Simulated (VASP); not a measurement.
Here is a VASP 6.6.1 calculation.

The input INCAR:

```
  PREC = Accurate
  ENCUT = 520
  EDIFF = 1E-7
  ISMEAR = 0
  SIGMA = 0.1
  LREAL = False
  LASPH = True
  NELM = 100
  ALGO = Normal
  ISIF = 2
  LWAVE = False
  LCHARG = True
  GGA = PE
  LELF = True
  LVHAR = True
  NBANDS = 18
```

KPOINTS

```
Automatic mesh
0
Gamma
  4 4 4
```

The input POSCAR:

```
SbAsN2
1.0
    4.2134712200      0.0000000000      0.0000000000
    0.0000000000      4.2134712200      0.0000000000
    0.0000000000      0.0000000000      5.1675572600
Sb As N
1 1 2
Direct
    0.0000000000      0.0000000000      0.3854565100
    0.5000000000      0.5000000000      0.9118700400
    0.5000000000      0.5000000000      0.2315810700
    0.5000000000      0.5000000000      0.5921882700
```

Potentials or basis: VASP PAW PBE potentials, release 64 (Sb, As, N).

Run with:

```bash
$ cat potpaw_PBE.64/Sb/POTCAR potpaw_PBE.64/As/POTCAR potpaw_PBE.64/N/POTCAR > POTCAR
$ mpirun -np 1 vasp_std > vasp.out
```

Task: Predict the largest force.

Result: 1.401 eV/Å.

Task: Predict the band gap on the k mesh.

Result: Zero (bands 10 and 11 overlap by 0.16 eV).

Task: Estimate the pressure.

Result: 6.2 GPa.

Stress tensor (GPa, compression positive):
```
-6.59  0.00  0.00
 0.00 -6.59  0.00
 0.00  0.00 31.80
```

Caveat: the k points lie up to 0.37 Å⁻¹ apart; semilocal functionals underestimate gaps, and a narrow one can read as zero; spin-orbit coupling is left out, which moves the levels of the heavy elements; forces of over 1 eV/Å act on the atoms, so gaps and moduli don't describe the material at rest.

Timing: the PBE single point behind this (4 atoms in its input) took 16 s on one MPI rank of Intel Xeon 6975P-C (Granite Rapids). The host was shared, so the time is rough.
